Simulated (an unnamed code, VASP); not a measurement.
## NaI in VASP and in the unnamed code

Contents of POSCAR:

```
NaI
1.0
    0.0000000000      3.1398446171      3.2745201165
    3.1398446171      0.0000000000      3.2745201165
    3.1398446171      3.1398446171      0.0000000000
Na I
1 1
Direct
    0.0000000000      0.0000000000      0.0000000000
    0.5000000000      0.5000000000      0.5000000000
```

Contents of INCAR.step1:

```
SYSTEM = NaI
PREC = Accurate ; ENCUT = 520
EDIFF = 1E-5 ; ISMEAR = 0
SIGMA = 0.01 ; LREAL = .False.
LASPH = .True. ; NELM = 60
ALGO = Normal ; ISIF = 2
LWAVE = .True. ; LCHARG = .False.
GGA = PE ; NBANDS = 14
KPAR = 2
```

File INCAR.step2:

```
SYSTEM = NaI
PREC = Accurate ; ENCUT = 520
EDIFF = 1E-6 ; ISMEAR = 0
SIGMA = 0.01 ; LREAL = .False.
LASPH = .True. ; NELM = 60
ALGO = Normal ; ISIF = 2
LWAVE = .False. ; LCHARG = .False.
GGA = PE ; LHFCALC = .True.
HFSCREEN = 0.2079 ; PRECFOCK = Normal
ISTART = 1 ; NBANDS = 14
KPAR = 2
```

KPOINTS

```
regular mesh
0
Gamma
  6 6 6
  0 0 0
```

Input for the unnamed code:

```yaml
crystal:
  lattice:
    - [0.0, 3.1398446171, 3.2745201165]
    - [3.1398446171, 0.0, 3.2745201165]
    - [3.1398446171, 3.1398446171, 0.0]
  atoms:
    - { symbol: Na, position: [0.0, 0.0, 0.0] }
    - { symbol: I, position: [0.5, 0.5, 0.5] }
kpoints:
  mp_grid: { grid: [6, 6, 6] }
  band_path:
    path:
      - [0.0, 0.0, 0.0]
      - [0.5, 0.0, 0.5]
      - [0.625, 0.25, 0.625]
      - [0.375, 0.375, 0.75]
      - [0.5, 0.5, 0.5]
      - [0.5, 0.25, 0.75]
    npoints: 1
hamiltonian:
  xc: hse06
scf:
  occupations: { method: fixed }
  n_extra_bands: 4
output:
  forces: true
  stress: true
  eigenvalues: true
```

Change from the starting cell: epitaxial_xy strain -2.8%.

Alike in both runs: task single point; functional HSE06; k mesh 6 × 6 × 6; no spin polarisation.

|  | VASP | unnamed code |
| --- | --- | --- |
| version | VASP 6.6.1 | unnamed code |
| potentials or method | VASP PAW PBE potentials, release 64 (Na_pv, I) | plane waves, PAW |
| plane-wave cutoff (eV) | 520 | 420 |
| occupations | gaussian, width 0.01 eV | fixed |
| valence electrons in the cell | 14 | 26 |

VASP gave:

| Item | Value |
| --- | --- |
| gap on the k mesh at the Fermi level (eV) | 4.77 |
| pressure (GPa) | 1.1 |
| traceless stress, the component that is largest in VASP (GPa) | -0.85 |

Problem. Estimate the unnamed code's values.

Solution. gap on the k mesh at the Fermi level (eV): 4.80; pressure (GPa): 1.1; traceless stress, the component that is largest in VASP (GPa): -0.85.

VASP's potentials hold 14 valence electrons a cell and the unnamed code's 26, so a difference there can come from the potentials and not from the codes. The unnamed code's warnings: stress exchange threshold loose, stress scf threshold loose.

Spin-orbit coupling is off throughout.

Run times:

- unnamed code: 39 s of wall time on 4 threads of an Arm Neoverse V1, started by `dft run input.yaml --threads 4 --pin off --max-ram 5529MiB --backend cpu --events-out ev --progress --plain --runs-dir out`.

Each time is that of a single run on a shared host, so it is rough. A time includes anything else that the run computed. The unnamed code was a development build. These times show the scale of the cost.
